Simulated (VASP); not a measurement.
Input of a VASP 6.6.1 run:

INCAR

```
SYSTEM = Mo3H
ALGO     = Normal         ! electronic algorithm
EDIFF    = 1E-6           ! SCF threshold, eV
ENCUT    = 400            ! plane-wave cutoff, eV
GGA      = PE             ! functional
GGA_COMPAT= .False.      
ISIF     = 2              ! what is computed and relaxed
ISMEAR   = -1             ! smearing method
LASPH    = .True.         ! aspherical terms in the spheres
LCHARG   = .True.         ! write CHGCAR
LELF     = .True.         ! ELF
LREAL    = .False.        ! projectors in reciprocal space
LVHAR    = .True.       
LWAVE    = .False.        ! write WAVECAR
NBANDS   = 53             ! bands
NELM     = 120            ! most SCF steps
PREC     = Accurate       ! precision mode
SIGMA    = 0.05           ! smearing width, eV
```

KPOINTS

```
k-points
0
Gamma
  3 3 3
  0 0 0
```

Contents of POSCAR:

```
Mo3H
1.0
    4.8169700000      0.0000000000      0.0000000000
    0.0000000000      4.8169700000      0.0000000000
    0.0000000000      0.0000000000      4.8169700000
Mo H
6 2
Direct
    0.2482201467      0.0013865563      0.5018503333
    0.4998077630      0.7503490784     -0.0002514029
    0.7493671333     -0.0013655887      0.4988887205
    0.4975407777      0.2486372139      0.0005507612
    0.0005775415      0.5007994652      0.7486687690
    0.0043195204      0.5004841218      0.2501805077
    0.0127569821     -0.0169116685     -0.0072796800
    0.5077764653      0.4965042340      0.4839174834
```

Potentials or basis: VASP PAW PBE potentials, release 64 (Mo_sv, H).

The run is started by

```console
$ cat potpaw_PBE.64/Mo_sv/POTCAR potpaw_PBE.64/H/POTCAR > POTCAR
$ mpirun -np 1 vasp_std > vasp.out
```

**Question.** Estimate the largest force.

**Answer.** 0.324 eV/Å.

**Question.** Predict the band gap on the k mesh.

**Answer.** Zero (bands 43 and 44 overlap by 0.35 eV).

Forces on the atoms (eV/Å):
```
Mo  -0.006 -0.015  0.029
Mo  -0.075  0.004  0.087
Mo  -0.043  0.040  0.025
Mo   0.003  0.078  0.075
Mo  -0.056  0.083  0.090
Mo  -0.086  0.076  0.003
H    0.193 -0.246 -0.084
H    0.068 -0.021 -0.226
```

Caveat: the k points lie up to 0.43 Å⁻¹ apart.

The PBE single point behind this (8 atoms in its input) needed 39 s (wall time) on one MPI rank of Intel Xeon 8481C. The host was shared with other jobs, which can slow a run.
